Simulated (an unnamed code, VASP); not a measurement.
# Two plane-wave programs on Mg2Se

```
Mg Se
1.0
     0.00000    3.37528    3.37528
     3.37528    0.00000    3.37528
     3.37528    3.37528    0.00000
Mg Se
2 1
Direct
  0.75000 0.75000 0.75000
  0.50000 0.50000 0.50000
  0.00000 0.00000 0.00000
```

Alike in both runs: functional PBE; k mesh 10 × 10 × 10; occupations gaussian, width 0.01 eV; no spin polarisation.

The unnamed code relaxed the structure, and its values are those at the end. VASP's run is a single point on that final structure, the one shown.

|  | VASP | unnamed code |
| --- | --- | --- |
| version | VASP 6.6.1 | unnamed code |
| potentials or method | VASP PAW PBE potentials, release 64 (Mg, Se), cutoff 520 eV | scalar-relativistic, plane waves, PAW |
| valence electrons in the cell | 10 | 36 |

|  | VASP | unnamed code | unnamed code less VASP |
| --- | --- | --- | --- |
| gap on the k mesh at the Fermi level (eV) | 0.39 | 0.39 | -0.001 |
| least direct gap on the mesh (eV) | 0.42 | 0.42 | +0.003 |
| pressure (GPa) | 0.0 | 0.0 | +0.07 |

With one functional, cell and mesh, what is left measures potentials, basis and numerics. VASP's potentials hold 10 valence electrons a cell and the unnamed code's 36, so a difference there can come from the potentials and not from the codes.
